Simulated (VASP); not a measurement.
# CuF (P4/mmm) in VASP: further runs

The runs below take CuF through single point, with HF, PBE-based screened hybrid.

Everything below comes from runs of VASP 6.6.1. Logs are shortened: lines on timing, memory, paths and dates and some standing lists are left out, and cuts for length are marked.

### 1 The cell of the first run

Symmetry: P4/mmm, No. 123, tetragonal system. The conventional cell has a = 2.471 Å, b = 2.471 Å, c = 3.417 Å, α = 90.00°, β = 90.00°, γ = 90.00°. Within 3.2 Å of Cu (site symmetry 4/mmm) lie 8 F at 2.44 Å and 4 Cu at 2.47 Å. Within 3.2 Å of F (site symmetry 4/mmm) lie 8 Cu at 2.44 Å and 4 F at 2.47 Å.

### 2 Single point, HF

File POSCAR:

```
CuF
1.0
    2.4710065500      0.0000000000      0.0000000000
    0.0000000000      2.4710065500      0.0000000000
    0.0000000000      0.0000000000      3.4165013900
Cu F
1 1
Direct
    0.0000000000      0.0000000000      0.0000000000
    0.5000000000      0.5000000000      0.5000000000
```

File INCAR.step1:

```
SYSTEM = CuF
PREC = Accurate
ENCUT = 520
EDIFF = 1E-5
ISMEAR = -1
SIGMA = 0.05
LREAL = .FALSE.
LASPH = .TRUE.
NELM = 60
ALGO = Normal
ISIF = 2
LWAVE = .TRUE.
LCHARG = .FALSE.
NBANDS = 16
GGA = PE
```

File INCAR.step2:

```
SYSTEM = CuF
PREC = Accurate
ENCUT = 520
EDIFF = 1E-6
ISMEAR = -1
SIGMA = 0.05
LREAL = .FALSE.
LASPH = .TRUE.
NELM = 60
ALGO = Normal
ISIF = 2
LWAVE = .FALSE.
LCHARG = .FALSE.
GGA = PE
LHFCALC = .TRUE.
AEXX = 1.0
ALDAC = 0.0
AGGAC = 0.0
PRECFOCK = Normal
NBANDS = 16
ISTART = 1
```

File KPOINTS:

```
regular mesh
0
G
  6 6 4
  0 0 0
```

Potentials or basis: VASP PAW PBE potentials, release 64 (Cu, F).

Launch:

```sh
$ cat potpaw_PBE.64/Cu/POTCAR potpaw_PBE.64/F/POTCAR > POTCAR
$ cp INCAR.step1 INCAR
$ mpirun -np 1 vasp_std > vasp.out
$ cp INCAR.step2 INCAR
$ mpirun -np 1 vasp_std > vasp.out
```

OUTCAR:

```text
SYSTEM = CuF
   PREC = Accurate
   ENCUT = 520
   EDIFF = 1E-6
   ISMEAR = -1
   LREAL = .FALSE.
   LASPH = .TRUE.
   NELM = 60
   ISIF = 2
   GGA = PE
   LHFCALC = .TRUE.
   AEXX = 1.0
   PRECFOCK = Normal
   ISTART = 1

 ion  position               nearest neighbor table
   1  0.000  0.000  0.000-
   2  0.500  0.500  0.500-

  LATTYP: Found a simple tetragonal cell.
 ALAT       =     2.4710065500
 C/A-ratio  =     1.3826355054

  Lattice vectors:

 A1 = (   2.4710065500,   0.0000000000,   0.0000000000)
 A2 = (   0.0000000000,   2.4710065500,   0.0000000000)
 A3 = (   0.0000000000,   0.0000000000,   3.4165013900)

Analysis of symmetry for initial positions (statically):
=====================================================================
 Subroutine PRICEL returns:
 Original cell was already a primitive cell.

 Routine SETGRP: Setting up the symmetry group for a
 simple tetragonal supercell.

 Subroutine GETGRP returns: Found 16 space group operations
 (whereof 16 operations were pure point group operations)
 out of a pool of 16 trial point group operations.

The static configuration has the point symmetry D_4h.

Analysis of symmetry for dynamics (positions and initial velocities):
=====================================================================
 Subroutine PRICEL returns:
 Original cell was already a primitive cell.

 Routine SETGRP: Setting up the symmetry group for a
 simple tetragonal supercell.

 Subroutine GETGRP returns: Found 16 space group operations
 (whereof 16 operations were pure point group operations)
 out of a pool of 16 trial point group operations.

The dynamic configuration has the point symmetry D_4h.

 Subroutine INISYM returns: Found 16 space group operations
 (whereof 16 operations are pure point group operations),
 and found     1 'primitive' translations

----------------------------------------------------------------------------------------

                                     Primitive cell

  volume of cell :      20.8607

  direct lattice vectors                    reciprocal lattice vectors
     2.471006550  0.000000000  0.000000000     0.404693383  0.000000000  0.000000000
     0.000000000  2.471006550  0.000000000     0.000000000  0.404693383  0.000000000
     0.000000000  0.000000000  3.416501390     0.000000000  0.000000000  0.292697086

  length of vectors
     2.471006550  2.471006550  3.416501390     0.404693383  0.404693383  0.292697086

  position of ions in fractional coordinates (direct lattice)
     0.000000000  0.000000000  0.000000000
[... 87 lines left out ...]
   TEBEG  =    0.0;   TEEND  =   0.0 temperature during run
   PSTRESS=    0.0 pullay stress
   NELECT =      18.0000    total number of electrons
   NUPDOWN=      -1.0000    fix difference up-down
   EMIN   =  10.00;   EMAX   =-10.00  energy-range for DOS
   EFERMI =   0.00;   METHOD = LEGACY
   ISMEAR =    -1;   SIGMA  =   0.05  broadening in eV -4-tet -1-fermi 0-gaus
   EFERMI_NEDOS =   21; number of points for ismear=-14 and -15
   IALGO  =     38    algorithm
   IMIX   =      1    mixing-type and parameters
     AMIX     =   0.40;   BMIX     =  1.00
     AMIX_MAG =   1.60;   BMIX_MAG =  1.00
  volume/ion in A,a.u.               =      10.43        70.39
  Fermi-wavevector in a.u.,A,eV,Ry     =   1.558556  2.945245 33.049887  2.429098
  Thomas-Fermi vector in A             =   2.662044
   LORBIT       =      0    0 simple, 1 ext, 2 COOP (PROOUT), +10 PAW based schemes
   GGA     = PE    functional components
   LHFCALC =     T    Hartree Fock is set to
   PRECFOCK=normal    Normal, Fast or Accurate (Low or Medium for compatibility)
   ENCUT4O =  -1.0   cutoff for four orbital integrals eV
   NKREDX  =     1    reduce k-point grid by
   NKREDY  =     1    reduce k-point grid by
   NKREDZ  =     1    reduce k-point grid by
   AEXX    =    1.0000 exact exchange contribution
   HFSCREEN=    0.0000 screening length (either q_TF or 0.3 A-1)
   HFSCREENC=   0.0000 screening length for correlation (either q_TF or 0.3 A-1)
   ENCUTFOCK=  -1.0 apply spherical cutoff to Coloumb kernel
   IVDW    =     0    specifies the selected vdW correction
   LEPSILON=     F    determine dielectric tensor
   LRPA    =     F    only Hartree local field effects (RPA)
 non-spin polarized calculation
  energy-cutoff  :      520.00
  volume of cell :       20.86
 maximum number of plane-waves:       580
  NGX = 14; NGY = 14; NGZ = 20

 number of electron      17.9999966 magnetization

 Free energy of the ion-electron system (eV)
  ---------------------------------------------------
  ext. energy  EPLUGINS =         0.00000000
  ---------------------------------------------------
  free energy    TOTEN  =       -15.55597553 eV

  energy without entropy =      -15.55597553  energy(sigma->0) =      -15.55597553

 E-fermi :  -1.3866     XC(G=0):   0.0000

 val. band max:       -2.6018410681   @ k =   0.5000   0.5000   0.5000
 cond. band min:       8.2013300984   @ k =   0.0000   0.0000   0.0000
 fundamental gap:     10.8031711665
 Fermi energy:        -1.3865817439

 k-point     1 :       0.0000    0.0000    0.0000
  band No.  band energies     occupation
      1     -32.0245      2.00000
      2      -7.3336      2.00000
      3      -6.1545      2.00000
      4      -5.7807      2.00000
      5      -5.1206      2.00000
      6      -5.1206      2.00000
[... 433 lines left out ...]
      3      -7.5584      2.00000
      4      -5.6329      2.00000
      5      -5.2294      2.00000
      6      -4.7105      2.00000
[... 8 lines left out ...]
     15      38.4716      0.00000
     16      38.9232      0.00000

 [... further k-points ...]

------------------------ aborting loop because EDIFF is reached ----------------------------------------

  FORCE on cell =-STRESS in cart. coord.  units (eV):
  Direction    XX          YY          ZZ          XY          YZ          ZX
  --------------------------------------------------------------------------------------
  -------------------------------------------------------------------------------------
  Total        3.6402112      3.6402112     -3.5567960      0.0000000      0.0000000      0.0000000
  in kB      279.5810767    279.5810767   -273.1744894      0.0000000      0.0000000      0.0000000
  external PRESSURE =      95.3292214 kB  Pullay stress =       0.0000000 kB

 VOLUME and BASIS-vectors are now :
 -----------------------------------------------------------------------------
  energy-cutoff  :      520.00
  volume of cell :       20.86
      direct lattice vectors                 reciprocal lattice vectors
     2.471006550  0.000000000  0.000000000     0.404693383  0.000000000  0.000000000
     0.000000000  2.471006550  0.000000000     0.000000000  0.404693383  0.000000000
     0.000000000  0.000000000  3.416501390     0.000000000  0.000000000  0.292697086

 POSITION                                       TOTAL-FORCE (eV/Angst)
 -----------------------------------------------------------------------------------
      0.00000      0.00000      0.00000         0.000000      0.000000      0.000000
      1.23550      1.23550      1.70825         0.000000      0.000000      0.000000
 -----------------------------------------------------------------------------------
    total drift:                               -0.000000     -0.000000      0.000002

  FREE ENERGIE OF THE ION-ELECTRON SYSTEM (eV)
  ---------------------------------------------------
  free  energy   TOTEN  =       -15.5559755311 eV

  energy  without entropy=      -15.5559755311  energy(sigma->0) =      -15.55597553
```

Wall time 29 min (1 thread of AMD EPYC 7R43 (Zen 3), shared host); peak memory 0.11 GiB.

Results:

```yaml
Free_energy: -15.5560 eV
Pressure: 9.5 GPa
Band_gap_on_the_k_mesh: 10.80 eV, indirect (least direct gap 12.05 eV)
```

Stress tensor (GPa, compression positive):
```
 27.96   0.00   0.00
  0.00  27.96   0.00
  0.00   0.00 -27.32
```

Caveat: the k points lie up to 0.46 Å⁻¹ apart; the PAW data sets were made with another functional, which shifts forces and pressure a little. A k mesh can miss the band edges.

### 3 Single point, PBE-based screened hybrid

POSCAR is that of step 2.

File INCAR.step1:

```
PREC = Accurate
ENCUT = 520
EDIFF = 1E-5
ISMEAR = -1
SIGMA = 0.05
LREAL = False
LASPH = True
NELM = 80
ALGO = Normal
ISIF = 2
LWAVE = True
LCHARG = False
GGA = PE
NBANDS = 16
```

File INCAR.step2:

```
PREC = Accurate
ENCUT = 520
EDIFF = 1E-7
ISMEAR = -1
SIGMA = 0.05
LREAL = False
LASPH = True
NELM = 80
ALGO = Normal
ISIF = 2
LWAVE = False
LCHARG = False
GGA = PE
LHFCALC = True
AEXX = 0.2
HFSCREEN = 0.2
PRECFOCK = Normal
ISTART = 1
NBANDS = 16
```

File KPOINTS:

```
regular mesh
0
Gamma
  6 6 4
```

Potentials or basis: VASP PAW PBE potentials, release 64 (Cu, F).

Launch:

```sh
$ cat potpaw_PBE.64/Cu/POTCAR potpaw_PBE.64/F/POTCAR > POTCAR
$ cp INCAR.step1 INCAR
$ mpirun -np 1 vasp_std > vasp.out
$ cp INCAR.step2 INCAR
$ mpirun -np 1 vasp_std > vasp.out
```

OUTCAR:

```text
PREC = Accurate
   ENCUT = 520
   EDIFF = 1E-7
   ISMEAR = -1
   LREAL = False
   LASPH = True
   NELM = 80
   ISIF = 2
   GGA = PE
   LHFCALC = True
   AEXX = 0.2
   HFSCREEN = 0.2
   PRECFOCK = Normal
   ISTART = 1

 ion  position               nearest neighbor table
   1  0.000  0.000  0.000-
   2  0.500  0.500  0.500-

  LATTYP: Found a simple tetragonal cell.
 ALAT       =     2.4710065500
 C/A-ratio  =     1.3826355054

  Lattice vectors:

 A1 = (   2.4710065500,   0.0000000000,   0.0000000000)
 A2 = (   0.0000000000,   2.4710065500,   0.0000000000)
 A3 = (   0.0000000000,   0.0000000000,   3.4165013900)

Analysis of symmetry for initial positions (statically):
=====================================================================
 Subroutine PRICEL returns:
 Original cell was already a primitive cell.

 Routine SETGRP: Setting up the symmetry group for a
 simple tetragonal supercell.

 Subroutine GETGRP returns: Found 16 space group operations
 (whereof 16 operations were pure point group operations)
 out of a pool of 16 trial point group operations.

The static configuration has the point symmetry D_4h.

Analysis of symmetry for dynamics (positions and initial velocities):
=====================================================================
 Subroutine PRICEL returns:
 Original cell was already a primitive cell.

 Routine SETGRP: Setting up the symmetry group for a
 simple tetragonal supercell.

 Subroutine GETGRP returns: Found 16 space group operations
 (whereof 16 operations were pure point group operations)
 out of a pool of 16 trial point group operations.
[... 119 lines left out ...]
   IMIX   =      1    mixing-type and parameters
     AMIX     =   0.40;   BMIX     =  1.00
     AMIX_MAG =   1.60;   BMIX_MAG =  1.00
  volume/ion in A,a.u.               =      10.43        70.39
  Fermi-wavevector in a.u.,A,eV,Ry     =   1.558556  2.945245 33.049887  2.429098
  Thomas-Fermi vector in A             =   2.662044
   LORBIT       =      0    0 simple, 1 ext, 2 COOP (PROOUT), +10 PAW based schemes
   GGA     = PE    functional components
   LHFCALC =     T    Hartree Fock is set to
   PRECFOCK=normal    Normal, Fast or Accurate (Low or Medium for compatibility)
   ENCUT4O =  -1.0   cutoff for four orbital integrals eV
   NKREDX  =     1    reduce k-point grid by
   NKREDY  =     1    reduce k-point grid by
   NKREDZ  =     1    reduce k-point grid by
   AEXX    =    0.2000 exact exchange contribution
   HFSCREEN=    0.2000 screening length (either q_TF or 0.3 A-1)
   HFSCREENC=   0.2000 screening length for correlation (either q_TF or 0.3 A-1)
   ENCUTFOCK=  -1.0 apply spherical cutoff to Coloumb kernel
   IVDW    =     0    specifies the selected vdW correction
   LEPSILON=     F    determine dielectric tensor
   LRPA    =     F    only Hartree local field effects (RPA)
 non-spin polarized calculation
  energy-cutoff  :      520.00
  volume of cell :       20.86
 maximum number of plane-waves:       580
  NGX = 14; NGY = 14; NGZ = 20

 number of electron      17.9999967 magnetization

 Free energy of the ion-electron system (eV)
  ---------------------------------------------------
  ext. energy  EPLUGINS =         0.00000000
  ---------------------------------------------------
  free energy    TOTEN  =        -8.04698537 eV

  energy without entropy =       -8.04526596  energy(sigma->0) =       -8.04612566

 E-fermi :   3.5501     XC(G=0):  -9.9785

 val. band max:        3.5101008667   @ k =   0.0000   0.0000   0.0000
 cond. band min:       4.4336337425   @ k =   0.1667   0.0000   0.0000
 fundamental gap:      0.9235328758
 Fermi energy:         3.5501148764

 k-point     1 :       0.0000    0.0000    0.0000
  band No.  band energies     occupation
      1     -21.4766      2.00000
      2      -1.9088      2.00000
      3      -0.1179      2.00000
      4       0.4725      2.00000
      5       0.5296      2.00000
      6       0.5296      2.00000
[... 433 lines left out ...]
      3      -2.2205      2.00000
      4       0.6770      2.00000
      5       0.8922      2.00000
      6       1.4459      2.00000
[... 8 lines left out ...]
     15      32.3687      0.00000
     16      32.5305      0.00000

 [... further k-points ...]

------------------------ aborting loop because EDIFF is reached ----------------------------------------

  FORCE on cell =-STRESS in cart. coord.  units (eV):
  Direction    XX          YY          ZZ          XY          YZ          ZX
  --------------------------------------------------------------------------------------
  -------------------------------------------------------------------------------------
  Total        1.5615721      1.5615721     -2.5195639      0.0000000     -0.0000000      0.0000000
  in kB      119.9342480    119.9342480   -193.5114037      0.0000000     -0.0000000      0.0000000
  external PRESSURE =      15.4523641 kB  Pullay stress =       0.0000000 kB

 VOLUME and BASIS-vectors are now :
 -----------------------------------------------------------------------------
  energy-cutoff  :      520.00
  volume of cell :       20.86
      direct lattice vectors                 reciprocal lattice vectors
     2.471006550  0.000000000  0.000000000     0.404693383  0.000000000  0.000000000
     0.000000000  2.471006550  0.000000000     0.000000000  0.404693383  0.000000000
     0.000000000  0.000000000  3.416501390     0.000000000  0.000000000  0.292697086

 POSITION                                       TOTAL-FORCE (eV/Angst)
 -----------------------------------------------------------------------------------
      0.00000      0.00000      0.00000         0.000000      0.000000      0.000000
      1.23550      1.23550      1.70825         0.000000      0.000000      0.000000
 -----------------------------------------------------------------------------------
    total drift:                               -0.000011      0.000002     -0.000003

  FREE ENERGIE OF THE ION-ELECTRON SYSTEM (eV)
  ---------------------------------------------------
  free  energy   TOTEN  =        -8.0469853685 eV

  energy  without entropy=       -8.0452659580  energy(sigma->0) =       -8.04612566
```

Wall time 36 min (1 thread of AMD EPYC 7R43 (Zen 3), shared host); peak memory 0.2 GiB.

What came out:

| Property | Result |
| --- | --- |
| Free energy | -8.0470 eV |
| Pressure | 1.5 GPa |

Caveat: the k points lie up to 0.46 Å⁻¹ apart; the PAW data sets were made with another functional, which shifts forces and pressure a little; semilocal functionals often make such compounds metallic where correlation or magnetic order opens a gap, which also shifts bond lengths.
